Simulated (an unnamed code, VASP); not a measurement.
## Rb: VASP beside the unnamed code

```
CELL_PARAMETERS angstrom
2.51349 -4.40282 0.00000
2.51349 4.40282 0.00000
0.00000 0.00000 8.20951
ATOMIC_POSITIONS crystal
Rb 0.83666 0.16334 0.75000
Rb 0.16334 0.83666 0.25000
```

Alike in both runs: functional PBE; k mesh 10 × 10 × 6; occupations gaussian, width 0.1 eV; no spin polarisation.

The unnamed code relaxed the structure, and its values are those at the end. VASP's run is a single point on that final structure, the one shown.

|  | VASP | unnamed code |
| --- | --- | --- |
| version | VASP 6.6.1 | unnamed code |
| potentials or method | VASP PAW PBE potentials, release 64 (Rb_sv) | scalar-relativistic, plane waves, PAW |
| plane-wave cutoff (eV) | 520 | 420 |
| valence electrons in the cell | 18 | 18 |

```csv
,VASP,unnamed code,unnamed code less VASP
gap on the k mesh at the Fermi level (eV),none,none,-
pressure (GPa),0.0,0.0,0.00
```

A gap of «none» marks a metal or a gap that the smearing closes. With one functional, cell and mesh, what is left measures potentials, basis and numerics.

How long it took:

- unnamed code: 54 s of wall time on 1 thread (processor not recorded), started by `dft run input.yaml --threads 1 --pin off --max-ram 1331MiB --backend cpu --events-out ev --progress --plain --runs-dir out`.

Each time is that of a single run on a host shared with other jobs, which can slow it. The unnamed code's time covers its whole relaxation, of 4 steps. The unnamed code was a development build. These times show the scale of the cost.
